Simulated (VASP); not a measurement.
# C (P1) in VASP: single point with r2SCAN

Aim: the single point of C with r2SCAN.

Program: VASP 6.6.1. These are calculated values, not measurements. Logs are shortened: lines on timing, memory, paths and dates and some standing lists are left out, and cuts for length are marked.

## 1. The cell of the first run

The typed cell holds 8 atoms: a = 4.378 Å, b = 4.337 Å, c = 4.365 Å, α = 68.32°, β = 68.96°, γ = 67.90°.

## 2. Single point, r2SCAN (atoms moved at random and the cell strained at random)

Contents of POSCAR:

```
C
1.0
   -2.4513858877     -1.4485406264      3.3249206193
    2.4152285960     -1.4122119857      3.3137793039
    0.0133828799      2.8430284919      3.3118409181
C
8
Direct
    0.1395768237      0.1774802606      0.1794146122
    0.6904465629      0.6944003712      0.1505063602
    0.6758184586      0.2252782667      0.6154455060
    0.1958535432      0.5736058853      0.6736128470
    0.8685755664      0.8246471457      0.8621664612
    0.3029540046      0.3463003141      0.8309217393
    0.3016972168      0.8819841502      0.2917173647
    0.8250778237      0.2763036063      0.3962151094
```

Contents of INCAR.step1:

```
SYSTEM = C
PREC = Accurate
ENCUT = 520
ISMEAR = 0
SIGMA = 0.05
LREAL = .FALSE.
LASPH = .TRUE.
NELM = 60
NBANDS = 26
GGA = PE
ALGO = Normal
EDIFF = 1E-4
LWAVE = .TRUE.
LCHARG = .FALSE.
```

Contents of INCAR.step2:

```
SYSTEM = C
PREC = Accurate
ENCUT = 520
EDIFF = 1E-6
ISMEAR = 0
SIGMA = 0.05
LREAL = .FALSE.
LASPH = .TRUE.
NELM = 60
ALGO = Normal
ISIF = 2
LWAVE = .FALSE.
LCHARG = .FALSE.
METAGGA = R2SCAN
LMIXTAU = .TRUE.
NBANDS = 26
ISTART = 1
```

Contents of KPOINTS:

```
regular mesh
0
G
  6 6 6
  0 0 0
```

Potentials or basis: VASP PAW PBE potentials, release 64 (C).

Started as:

```
$ cat potpaw_PBE.64/C/POTCAR > POTCAR
$ cp INCAR.step1 INCAR
$ mpirun -np 1 vasp_std > vasp.out
$ cp INCAR.step2 INCAR
$ mpirun -np 1 vasp_std > vasp.out
```

OUTCAR:

```text
SYSTEM = C
   PREC = Accurate
   ENCUT = 520
   EDIFF = 1E-6
   ISMEAR = 0
   LREAL = .FALSE.
   LASPH = .TRUE.
   NELM = 60
   ISIF = 2
   METAGGA = R2SCAN
   ISTART = 1

 ion  position               nearest neighbor table
   1  0.140  0.177  0.179-   7 1.22   8 1.38   6 1.47
   2  0.690  0.694  0.151-   5 1.27   7 1.59   8 1.73
   3  0.676  0.225  0.615-   8 0.95   6 1.56   5 1.75   4 2.07
   4  0.196  0.574  0.674-   6 1.02   5 1.60   7 1.75   3 2.07
   5  0.869  0.825  0.862-   2 1.27   4 1.60   3 1.75
   6  0.303  0.346  0.831-   4 1.02   1 1.47   3 1.56
   7  0.302  0.882  0.292-   1 1.22   2 1.59   4 1.75
   8  0.825  0.276  0.396-   3 0.95   1 1.38   2 1.73

 -----------------------------------------------------------------------------
|                                                                             |
|           W    W    AA    RRRRR   N    N  II  N    N   GGGG   !!!           |
|           W    W   A  A   R    R  NN   N  II  NN   N  G    G  !!!           |
|           W    W  A    A  R    R  N N  N  II  N N  N  G       !!!           |
|           W WW W  AAAAAA  RRRRR   N  N N  II  N  N N  G  GGG   !            |
|           WW  WW  A    A  R   R   N   NN  II  N   NN  G    G                |
|           W    W  A    A  R    R  N    N  II  N    N   GGGG   !!!           |
|                                                                             |
|     The distance between some ions is very small. Please check the          |
|     nearest-neighbor list in the OUTCAR file.                               |
|     I HOPE YOU KNOW WHAT YOU ARE DOING!                                     |
|                                                                             |
 -----------------------------------------------------------------------------

  LATTYP: Found a triclinic cell.
 ALAT       =     8.5135460325
 B/A-ratio  =     0.5716493234
 C/A-ratio  =     0.5126861622
 COS(alpha) =     0.0061911466
 COS(beta)  =     0.3316018403
 COS(gamma) =     0.8649182618

  Lattice vectors:

 A1 = (  -7.3313832513,  -4.3278977590,   0.0242210166)
 A2 = (  -4.8666144837,  -0.0363286407,   0.0111413154)
 A3 = (  -0.0133828799,  -2.8430284919,  -3.3118409181)

Analysis of symmetry for initial positions (statically):
=====================================================================
 Subroutine PRICEL returns:
 Original cell was already a primitive cell.

 Routine SETGRP: Setting up the symmetry group for a
 triclinic supercell.

 Subroutine GETGRP returns: Found  1 space group operations
 (whereof  1 operations were pure point group operations)
 out of a pool of  2 trial point group operations.

The static configuration has the point symmetry C_1 .

Analysis of symmetry for dynamics (positions and initial velocities):
=====================================================================
 Subroutine PRICEL returns:
 Original cell was already a primitive cell.

 Routine SETGRP: Setting up the symmetry group for a
 triclinic supercell.

 Subroutine GETGRP returns: Found  1 space group operations
 (whereof  1 operations were pure point group operations)
 out of a pool of  2 trial point group operations.

The dynamic configuration has the point symmetry C_1 .

 Subroutine INISYM returns: Found  1 space group operations
 (whereof  1 operations are pure point group operations),
 and found     1 'primitive' translations

----------------------------------------------------------------------------------------

                                     Primitive cell

  volume of cell :      68.9761

  direct lattice vectors                    reciprocal lattice vectors
    -2.451385888 -1.448540626  3.324920619    -0.204392257 -0.115322547  0.099823830
     2.415228596 -1.412211986  3.313779304     0.206595769 -0.118346667  0.100759097
     0.013382880  2.843028492  3.311840918    -0.001517209  0.234193933  0.100910729

  length of vectors
     4.377517543  4.336911936  4.364777242     0.255029962  0.258534603  0.255013873

  position of ions in fractional coordinates (direct lattice)
     0.139576824  0.177480261  0.179414612
     0.690446563  0.694400371  0.150506360
     0.675818459  0.225278267  0.615445506
     0.195853543  0.573605885  0.673612847
     0.868575566  0.824647146  0.862166461
     0.302954005  0.346300314  0.830921739
     0.301697217  0.881984150  0.291717365
     0.825077824  0.276303606  0.396215109

  ion indices of the primitive-cell ions
   primitive index   ion index
                 1           1
                 2           2
                 3           3
                 4           4
                 5           5
                 6           6
                 7           7
                 8           8

----------------------------------------------------------------------------------------

 KPOINTS: regular mesh

Automatic generation of k-mesh.
 Grid dimensions read from file:
 generate k-points for:    6    6    6

 Generating k-lattice:

  Cartesian coordinates                     Fractional coordinates (reciprocal lattice)
    -0.034065376 -0.019220425  0.016637305     0.166666667 -0.000000000 -0.000000000
     0.034432628 -0.019724444  0.016793183     0.000000000  0.166666667 -0.000000000
    -0.000252868  0.039032322  0.016818455    -0.000000000 -0.000000000  0.166666667

  Length of vectors
     0.042504994  0.043089100  0.042502312

  Shift w.r.t. Gamma in fractional coordinates (k-lattice)
     0.000000000  0.000000000  0.000000000

 Subroutine IBZKPT returns following result:
 ===========================================

 Found    112 irreducible k-points:

 Following reciprocal coordinates:
            Coordinates               Weight
  0.000000  0.000000  0.000000      1.000000
  0.166667  0.000000  0.000000      2.000000
  0.333333  0.000000  0.000000      2.000000
  0.500000 -0.000000  0.000000      1.000000
  0.000000  0.166667  0.000000      2.000000
  0.166667  0.166667  0.000000      2.000000
[... 16 lines left out ...]
  0.333333  0.000000  0.166667      2.000000
  0.500000  0.000000  0.166667      2.000000
 [... further k-points ...]
   k-points           NKPTS =    112   k-points in BZ     NKDIM =    112   number of bands    NBANDS=     26
   number of dos      NEDOS =    301   number of ions     NIONS =      8
   total plane-waves  NPLWV =  36864
   dimension x,y,z NGX =    36 NGY =   32 NGZ =   32
   dimension x,y,z NGXF=    72 NGYF=   64 NGZF=   64
   ions per type =               8
   NGX,Y,Z   is equivalent  to a cutoff of  13.67, 12.27, 12.19 a.u.
   NGXF,Y,Z  is equivalent  to a cutoff of  27.34, 24.53, 24.38 a.u.
 SYSTEM =  C
   PREC   = accura    normal or accurate (medium, high low for compatibility)
   ISTART =      1    job   : 0-new  1-cont  2-samecut
   ICHARG =      0    charge: 1-file 2-atom 10-const
   ISPIN  =      1    spin polarized calculation?
   LNONCOLLINEAR =      F non collinear calculations
   LSORBIT =      F    spin-orbit coupling
   LASPH  =      T    aspherical Exc in radial PAW
   ENCUT  =  520.0 eV  38.22 Ry    6.18 a.u.   8.14  8.06  8.12*2*pi/ulx,y,z
   NELM   =     60;   NELMIN=  2; NELMDL=  0     # of ELM steps
   EDIFF  = 0.1E-05   stopping-criterion for ELM
   LREAL  =      F    real-space projection
[... 7 lines left out ...]
   TEBEG  =    0.0;   TEEND  =   0.0 temperature during run
   PSTRESS=    0.0 pullay stress
   NELECT =      32.0000    total number of electrons
   NUPDOWN=      -1.0000    fix difference up-down
   EMIN   =  10.00;   EMAX   =-10.00  energy-range for DOS
   EFERMI =   0.00;   METHOD = LEGACY
   ISMEAR =     0;   SIGMA  =   0.05  broadening in eV -4-tet -1-fermi 0-gaus
   EFERMI_NEDOS =   21; number of points for ismear=-14 and -15
   IALGO  =     38    algorithm
   IMIX   =      4    mixing-type and parameters
     AMIX     =   0.40;   BMIX     =  1.00
     AMIX_MAG =   1.60;   BMIX_MAG =  1.00
  volume/ion in A,a.u.               =       8.62        58.18
  Fermi-wavevector in a.u.,A,eV,Ry     =   1.267336  2.394918 21.852876  1.606141
  Thomas-Fermi vector in A             =   2.400490
   LORBIT       =      0    0 simple, 1 ext, 2 COOP (PROOUT), +10 PAW based schemes
   METAGGA = R2SCAN    functional components
   LHFCALC =     F    Hartree Fock is set to
   AEXX    =    0.0000 exact exchange contribution
   IVDW    =     0    specifies the selected vdW correction
   LEPSILON=     F    determine dielectric tensor
   LRPA    =     F    only Hartree local field effects (RPA)
 non-spin polarized calculation
 Gauss-broadening in eV      SIGMA  =   0.05
  energy-cutoff  :      520.00
  volume of cell :       68.98
 maximum number of plane-waves:      1876
 NGX is ok and might be reduce to    36

 number of electron      32.0000000 magnetization

 Free energy of the ion-electron system (eV)
  ---------------------------------------------------
  ext. energy  EPLUGINS =         0.00000000
  ---------------------------------------------------
  free energy    TOTEN  =       -56.41316816 eV

  energy without entropy =      -56.41267952  energy(sigma->0) =      -56.41292384

 E-fermi :   4.7749     XC(G=0): -11.1083

 val. band max:        4.6900363841   @ k =   0.5000   0.0000   0.1667
 cond. band min:       4.8003482432   @ k =   0.3333   0.0000   0.0000
 fundamental gap:      0.1103118592
 Fermi energy:         4.7748724334

 k-point     1 :       0.0000    0.0000    0.0000
  band No.  band energies     occupation
      1     -16.6841      2.00000
      2     -13.1520      2.00000
      3     -12.3630      2.00000
      4     -10.7746      2.00000
      5      -8.6709      2.00000
      6      -7.5201      2.00000
[... 18 lines left out ...]
     25      14.6798      0.00000
     26      17.2368      0.00000

 k-point     2 :       0.1667    0.0000    0.0000
  band No.  band energies     occupation
      1     -16.5271      2.00000
      2     -13.6371      2.00000
      3     -12.2046      2.00000
      4     -10.9972      2.00000
      5      -8.4775      2.00000
      6      -7.4733      2.00000
[... 18 lines left out ...]
     25      15.1123      0.00000
     26      16.6446      0.00000

 k-point     3 :       0.3333    0.0000    0.0000
  band No.  band energies     occupation
      1     -16.0742      2.00000
      2     -14.4383      2.00000
      3     -12.6064      2.00000
      4     -10.4993      2.00000
      5      -8.8313      2.00000
      6      -6.3031      2.00000
[... 18 lines left out ...]
     25      14.7184      0.00000
     26      15.3574      0.00000

 k-point     4 :       0.5000   -0.0000    0.0000
  band No.  band energies     occupation
      1     -15.5360      2.00000
      2     -15.1160      2.00000
      3     -12.8201      2.00000
      4     -10.1153      2.00000
      5      -8.9666      2.00000
      6      -6.3731      2.00000
[... 18 lines left out ...]
     25      13.8428      0.00000
     26      14.1242      0.00000
[... 496 lines left out ...]
      1     -16.5168      2.00000
      2     -13.3561      2.00000
      3     -12.5515      2.00000
      4     -11.1944      2.00000
      5      -8.1687      2.00000
      6      -7.3047      2.00000
[... 18 lines left out ...]
     25      14.8451      0.00000
     26      16.3409      0.00000

 k-point    23 :       0.3333    0.0000    0.1667
  band No.  band energies     occupation
      1     -16.2073      2.00000
      2     -13.9599      2.00000
      3     -12.7243      2.00000
      4     -11.1756      2.00000
      5      -8.1258      2.00000
      6      -6.5276      2.00000
[... 18 lines left out ...]
     25      14.7245      0.00000
     26      15.6465      0.00000

 k-point    24 :       0.5000    0.0000    0.1667
  band No.  band energies     occupation
      1     -15.6687      2.00000
      2     -14.7921      2.00000
      3     -13.0544      2.00000
      4     -10.4758      2.00000
      5      -8.4277      2.00000
      6      -6.3730      2.00000
[... 18 lines left out ...]
     25      14.0342      0.00000
     26      14.8516      0.00000

 [... further k-points ...]
[... 5 lines left out ...]
  --------------------------------------------------------------------------------------
  -------------------------------------------------------------------------------------
  Total       43.4686397     76.4610162      0.6756922     -6.0986277      7.4416506     -3.7549399
  in kB     1009.6891752   1776.0358009     15.6949724   -141.6588697    172.8545929    -87.2197097
  external PRESSURE =     933.8066495 kB  Pullay stress =       0.0000000 kB

 VOLUME and BASIS-vectors are now :
 -----------------------------------------------------------------------------
  energy-cutoff  :      520.00
  volume of cell :       68.98
      direct lattice vectors                 reciprocal lattice vectors
    -2.451385888 -1.448540626  3.324920619    -0.204392257 -0.115322547  0.099823830
     2.415228596 -1.412211986  3.313779304     0.206595769 -0.118346667  0.100759097
     0.013382880  2.843028492  3.311840918    -0.001517209  0.234193933  0.100910729

 POSITION                                       TOTAL-FORCE (eV/Angst)
 -----------------------------------------------------------------------------------
      0.08890      0.05726      1.64640         1.958522     -3.178596      0.347011
     -0.01340     -1.55289      5.09522         3.787466      4.696793     -1.571397
     -1.10436      0.45264      5.03182        12.487079     71.592918      3.889250
      0.91429      0.82135      4.78290        43.032732    -27.242077     -2.176574
     -0.12596      0.02842      8.47600        -0.220976     -3.514546     -2.424293
      0.10486      1.43444      4.90674       -35.019922     21.536354      5.117272
      1.39452     -0.85321      4.89194       -15.631927      5.443156      0.482132
     -1.34995     -0.45891      4.97113       -10.392975    -69.334003     -3.663401
 -----------------------------------------------------------------------------------
    total drift:                                0.000011     -0.000399     -0.000506

  FREE ENERGIE OF THE ION-ELECTRON SYSTEM (eV)
  ---------------------------------------------------
  free  energy   TOTEN  =       -56.4131681560 eV

  energy  without entropy=      -56.4126795192  energy(sigma->0) =      -56.41292384
```

Run time: 12 min. Hardware: 1 thread of AMD EPYC 7R43 (Zen 3), shared host; peak memory 0.23 GiB.

Results:

* Free energy: -56.4132 eV
* Pressure: 93.4 GPa
* Largest force: 72.778 eV/Å
* Band gap on the k mesh: zero (bands 16 and 17 overlap by 1.42 eV)

Forces on the atoms (eV/Å):
```
C     1.959  -3.179   0.347
C     3.787   4.697  -1.571
C    12.487  71.593   3.889
C    43.033 -27.242  -2.177
C    -0.221  -3.515  -2.424
C   -35.020  21.536   5.117
C   -15.632   5.443   0.482
C   -10.393 -69.334  -3.663
```

Caveat: the cell differs from its parent crystal (atoms moved at random and the cell strained at random); atoms lie so close that the PAW spheres overlap strongly, which falsifies energies and pressures; the stress differs along the axes, from 2 to 178 GPa; the PAW data sets were made with another functional, which shifts forces and pressure a little.

The gap in the log of VASP goes by the Fermi energy; the results here count the filled bands.